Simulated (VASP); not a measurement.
A run of VASP 6.6.1 is set up as follows.

Contents of POSCAR:

```
CmSe
1.0
    2.0377533432      1.1764974412      3.3295465771
   -2.0377533432      1.1764974412      3.3295465771
    0.0000000000     -2.3529948825      3.3295465770
Cm Se
1 1
Direct
    0.5000000000      0.5000000000      0.5000000000
    0.0000000000      0.0000000000      0.0000000000
```

INCAR.step1

```
PREC = Accurate
ENCUT = 520
EDIFF = 1E-7
ISMEAR = 0
SIGMA = 0.05
LREAL = False
LASPH = True
NELM = 150
ALGO = Fast
ISIF = 2
LWAVE = False
LCHARG = True
ISPIN = 2
MAGMOM = 7.03 0
LMAXMIX = 6
GGA = PS
NBANDS = 23
```

KPOINTS.step1

```
regular mesh
0
Gamma
  10 10 10
```

The input INCAR.step2:

```
PREC = Accurate
ENCUT = 520
EDIFF = 1E-7
ISMEAR = -5
SIGMA = 0.05
LREAL = False
LASPH = True
NELM = 150
ALGO = Fast
ISIF = 2
LWAVE = False
LCHARG = False
ISPIN = 2
MAGMOM = 7.03 0
LORBIT = 11
LMAXMIX = 6
GGA = PS
NEDOS = 2001
ICHARG = 11
```

File KPOINTS.step2:

```
regular mesh
0
Gamma
  15 15 15
```

Potentials or basis: VASP PAW PBE potentials, release 64 (Cm, Se).

Command:

```console
$ cat potpaw_PBE.64/Cm/POTCAR potpaw_PBE.64/Se/POTCAR > POTCAR
$ cp INCAR.step1 INCAR
$ cp KPOINTS.step1 KPOINTS
$ mpirun -np 1 vasp_std > vasp.out
$ cp INCAR.step2 INCAR
$ cp KPOINTS.step2 KPOINTS
$ mpirun -np 1 vasp_std > vasp.out
```

What does it give for the site moments?

Cm +6.45; Se -0.04 μB.

Estimate the net moment.

6.62 μB per cell.

Caveat: the magnetic or orbital state may not be the lowest.

Timing: the VASP run behind this (2 atoms in its input) took 27 min (wall time) on one MPI rank of Intel Xeon Platinum 8559C (Emerald Rapids). The host was shared with other jobs.
